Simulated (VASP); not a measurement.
Set up this calculation in VASP 6.6.1, as the native input.

| Property | Result |
| --- | --- |
| Task | single point |
| Functional | LDA |
| Potentials or basis | VASP PAW LDA potentials, release 64 (Ni, Ta_pv) |
| Cutoff | 600 eV |
| k mesh | 6 × 6 × 6 |
| Occupations | fermi-dirac, width 0.1 eV |
| Spin | no spin polarisation |
| Dipole correction | no |
| Further INCAR settings | ALGO = Normal; EDIFF = 1e-06; NBANDS = 28 |

The structure of TaNi3 lies in POSCAR:

```
TaNi3
1.0
    0.0000000000      3.6244940000      0.0000000000
    3.6244940000      0.0000000000      0.0000000000
    1.8122470000      1.8122470000     -3.6965320000
Ni Ta
3 1
Direct
    0.5000000000      0.5000000000      0.0000000000
    0.7500000000      0.2500000000      0.5000000000
    0.2500000000      0.7500000000      0.5000000000
    0.0000000000      0.0000000000      0.0000000000
```

The input as run:

INCAR

```
SYSTEM = TaNi3
PREC     = Accurate       ! precision mode
ENCUT    = 600            ! plane-wave cutoff, eV
EDIFF    = 1E-6           ! SCF threshold, eV
ISMEAR   = -1             ! smearing method
SIGMA    = 0.1            ! smearing width, eV
LREAL    = .FALSE.        ! projectors in reciprocal space
LASPH    = .TRUE.         ! aspherical terms in the spheres
NELM     = 120            ! most SCF steps
ALGO     = Normal         ! electronic algorithm
ISIF     = 2              ! what is computed and relaxed
LWAVE    = .FALSE.        ! write WAVECAR
LCHARG   = .TRUE.         ! write CHGCAR
LELF     = .TRUE.         ! ELF
LVHAR    = .TRUE.       
NBANDS   = 28             ! bands
GGA_COMPAT= .FALSE.
```

KPOINTS

```
Automatic mesh
0
G
  6 6 6
  0 0 0
```

Potentials or basis: VASP PAW LDA potentials, release 64 (Ni, Ta_pv).

The run is started by

```sh
$ cat potpaw_LDA.64/Ni/POTCAR potpaw_LDA.64/Ta_pv/POTCAR > POTCAR
$ mpirun -np 1 vasp_std > vasp.out
```

Results of the run:

```json
{
  "Pressure": "-11.2 GPa",
  "Band gap on the k mesh": "zero (an odd number of electrons rules out a gap without spin polarisation)"
}
```

Caveat: the cell stands under tension; spin-orbit coupling is left out, which moves the levels of the heavy elements.

Run time: 71 s on 1 thread of Intel Xeon 8481C (shared host), peak memory 0.19 GiB.
